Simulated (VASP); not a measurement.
# Ni (Fm-3m) in VASP: single point with PBE+D3(BJ)

Aim: the single point of Ni with PBE+D3(BJ).

Program: VASP 6.6.1. These are calculated values, not measurements. Logs are shortened: lines on timing, memory, paths and dates and some standing lists are left out, and cuts for length are marked.

## 1. The cell of the first run

It takes space group Fm-3m (No. 225, cubic). The conventional cell has a = 3.479 Å, b = 3.479 Å, c = 3.479 Å, α = 90.00°, β = 90.00°, γ = 90.00°. Ni (site symmetry m-3m) has 12 Ni at 2.46 Å within 3.2 Å.

## 2. Single point, PBE+D3(BJ), collinear spin, ferromagnetic start

The input, INCAR:

```
SYSTEM = Ni
  PREC = Accurate
  ENCUT = 600
  EDIFF = 1E-6
  ISMEAR = 0
  SIGMA = 0.1
  LREAL = .FALSE.
  LASPH = .TRUE.
  NELM = 200
  ALGO = Normal
  ISIF = 2
  LWAVE = .FALSE.
  LCHARG = .FALSE.
  ISPIN = 2
  MAGMOM = 0.81
  LORBIT = 11
  LMAXMIX = 4
  GGA = PE
  IVDW = 12
  NBANDS = 15
  GGA_COMPAT = .FALSE.
```

The input, KPOINTS:

```
Automatic mesh
0
G
  20 20 20
  0 0 0
```

The input, POSCAR:

```
Ni
1.0
    0.0000000000      1.7392937411      1.7392937411
    1.7392937411      0.0000000000      1.7392937411
    1.7392937411      1.7392937411      0.0000000000
Ni
1
Direct
    0.0000000000      0.0000000000      0.0000000000
```

Potentials or basis: VASP PAW PBE potentials, release 64 (Ni).

The run is started by

```console
> cat potpaw_PBE.64/Ni/POTCAR > POTCAR
> mpirun -np 1 vasp_std > vasp.out
```

OUTCAR:

```text
SYSTEM = Ni
   PREC = Accurate
   ENCUT = 600
   EDIFF = 1E-6
   ISMEAR = 0
   LREAL = .FALSE.
   LASPH = .TRUE.
   NELM = 200
   ISIF = 2
   ISPIN = 2
   LORBIT = 11
   GGA = PE
   IVDW = 12
 IVDW          = 12

 ion  position               nearest neighbor table
   1  0.000  0.000  0.000-

  LATTYP: Found a face centered cubic cell.
 ALAT       =     3.4785874822

  Lattice vectors:

 A1 = (   0.0000000000,   1.7392937411,   1.7392937411)
 A2 = (   1.7392937411,   0.0000000000,   1.7392937411)
 A3 = (   1.7392937411,   1.7392937411,   0.0000000000)

Analysis of symmetry for initial positions (statically):
=====================================================================
 Subroutine PRICEL returns:
 Original cell was already a primitive cell.

 Routine SETGRP: Setting up the symmetry group for a
 face centered cubic supercell.

 Subroutine GETGRP returns: Found 48 space group operations
 (whereof 48 operations were pure point group operations)
 out of a pool of 48 trial point group operations.

The static configuration has the point symmetry O_h .

Analysis of symmetry for dynamics (positions and initial velocities):
=====================================================================
 Subroutine PRICEL returns:
 Original cell was already a primitive cell.

 Routine SETGRP: Setting up the symmetry group for a
 face centered cubic supercell.

 Subroutine GETGRP returns: Found 48 space group operations
 (whereof 48 operations were pure point group operations)
 out of a pool of 48 trial point group operations.

The dynamic configuration has the point symmetry O_h .

Analysis of structural, dynamic, and magnetic symmetry:
=====================================================================
 Subroutine PRICEL returns:
 Original cell was already a primitive cell.

 Routine SETGRP: Setting up the symmetry group for a
 face centered cubic supercell.

 Subroutine GETGRP returns: Found 48 space group operations
 (whereof 48 operations were pure point group operations)
 out of a pool of 48 trial point group operations.

The overall configuration has the point symmetry O_h .

 Subroutine INISYM returns: Found 48 space group operations
 (whereof 48 operations are pure point group operations),
 and found     1 'primitive' translations

----------------------------------------------------------------------------------------

                                     Primitive cell

  volume of cell :      10.5232

  direct lattice vectors                    reciprocal lattice vectors
     0.000000000  1.739293741  1.739293741    -0.287473006  0.287473006  0.287473006
     1.739293741  0.000000000  1.739293741     0.287473006 -0.287473006  0.287473006
     1.739293741  1.739293741  0.000000000     0.287473006  0.287473006 -0.287473006
[... 125 lines left out ...]
  ---------------------------------------------------
  free energy    TOTEN  =        -5.46686065 eV

  energy without entropy =       -5.45843574  energy(sigma->0) =       -5.46264819

 E-fermi :   9.8565     XC(G=0): -13.4534

 val. band max:        9.8548745660   @ k =   0.4000   0.0000   0.0000
 cond. band min:       9.8575634356   @ k =  -0.2500   0.1000   0.0000
 fundamental gap:      0.0026888696
 Fermi energy:         9.8565268531

 spin component 1

 k-point     1 :       0.0000    0.0000    0.0000
  band No.  band energies     occupation
      1       0.6117      1.00000
      2       7.3356      1.00000
      3       7.3356      1.00000
      4       7.3356      1.00000
      5       8.5683      1.00000
      6       8.5683      1.00000
      7      33.8636      0.00000
      8      37.9863      0.00000
      9      37.9863      0.00000
     10      37.9863      0.00000
     11      41.0395      0.00000
     12      41.0395      0.00000
     13      41.0395      0.00000
     14      43.9199      0.00000
[... 403 lines left out ...]
      4       7.5987      1.00000
      5       8.9188      1.00000
      6       9.2839      1.00000
      7      19.2680      0.00000
      8      31.9101      0.00000
      9      34.3799      0.00000
     10      36.4003      0.00000
     11      38.3131      0.00000
     12      40.1942      0.00000
     13      44.5714      0.00000
     14      51.3843      0.00000
     15      52.8249      0.00000

 [... further k-points ...]

 spin component 2

 k-point     1 :       0.0000    0.0000    0.0000
  band No.  band energies     occupation
      1       0.5786      1.00000
      2       8.0844      1.00000
      3       8.0844      1.00000
      4       8.0844      1.00000
      5       9.1509      1.00000
      6       9.1509      1.00000
      7      33.7064      0.00000
      8      37.9640      0.00000
      9      37.9640      0.00000
     10      37.9640      0.00000
     11      41.1440      0.00000
     12      41.1440      0.00000
     13      41.1440      0.00000
     14      43.8000      0.00000
[... 403 lines left out ...]
      4       8.1070      1.00000
      5       9.6451      0.99861
      6       9.9741      0.04820
      7      19.5170      0.00000
      8      31.8709      0.00000
      9      34.3915      0.00000
     10      36.5046      0.00000
     11      38.3453      0.00000
     12      40.2162      0.00000
     13      44.6378      0.00000
     14      51.4619      0.00000
     15      53.1477      0.00000

 [... further k-points ...]

------------------------ aborting loop because EDIFF is reached ----------------------------------------

 Edisp (eV)   -0.47887

 E8    (eV) :    -0.2071

  FORCE on cell =-STRESS in cart. coord.  units (eV):
  Direction    XX          YY          ZZ          XY          YZ          ZX
  --------------------------------------------------------------------------------------
  -------------------------------------------------------------------------------------
  Total      -0.01805    -0.01805    -0.01805     0.00000    -0.00000    -0.00000
  in kB      -2.74803    -2.74803    -2.74803     0.00000    -0.00000    -0.00000
  external pressure =       -2.75 kB  Pullay stress =        0.00 kB

 VOLUME and BASIS-vectors are now :
 -----------------------------------------------------------------------------
  energy-cutoff  :      600.00
  volume of cell :       10.52
      direct lattice vectors                 reciprocal lattice vectors
     0.000000000  1.739293741  1.739293741    -0.287473006  0.287473006  0.287473006
     1.739293741  0.000000000  1.739293741     0.287473006 -0.287473006  0.287473006
     1.739293741  1.739293741  0.000000000     0.287473006  0.287473006 -0.287473006

 POSITION                                       TOTAL-FORCE (eV/Angst)
 -----------------------------------------------------------------------------------
      0.00000      0.00000      0.00000         0.000000      0.000000      0.000000
 -----------------------------------------------------------------------------------
    total drift:                                0.000000      0.000000      0.000000

  FREE ENERGIE OF THE ION-ELECTRON SYSTEM (eV)
  ---------------------------------------------------
  free  energy   TOTEN  =        -5.9457331741 eV

  energy  without entropy=       -5.9373082624  energy(sigma->0) =       -5.94152072

 total charge

# of ion       s       p       d       tot
------------------------------------------
    1        0.512   0.528   8.330   9.371

 magnetization (x)

# of ion       s       p       d       tot
------------------------------------------
    1       -0.007  -0.025   0.664   0.632
```

stdout:

```text
POSCAR found type information on POSCAR Ni
 POSCAR found :  1 types and       1 ions
 scaLAPACK will be used
 LDA part: xc-table for (Slater+PW92), standard interpolation
 POSCAR, INCAR and KPOINTS ok, starting setup
 FFT: planning ... GRIDC
 FFT: planning ... GRID_SOFT
 FFT: planning ... GRID
 WAVECAR not read
 entering main loop
```

Wall time 1.7 min (1 thread of Intel Xeon 8481C, shared host); peak memory 0.2 GiB.

What came out:

- Free energy: -5.9457 eV
- Pressure: -0.3 GPa
- Net moment: 0.62 μB per cell
- Site moments: Ni +0.63 μB
- Valence electrons inside the program's atomic spheres: Ni 9.37
- Dispersion energy per atom: -0.479 eV
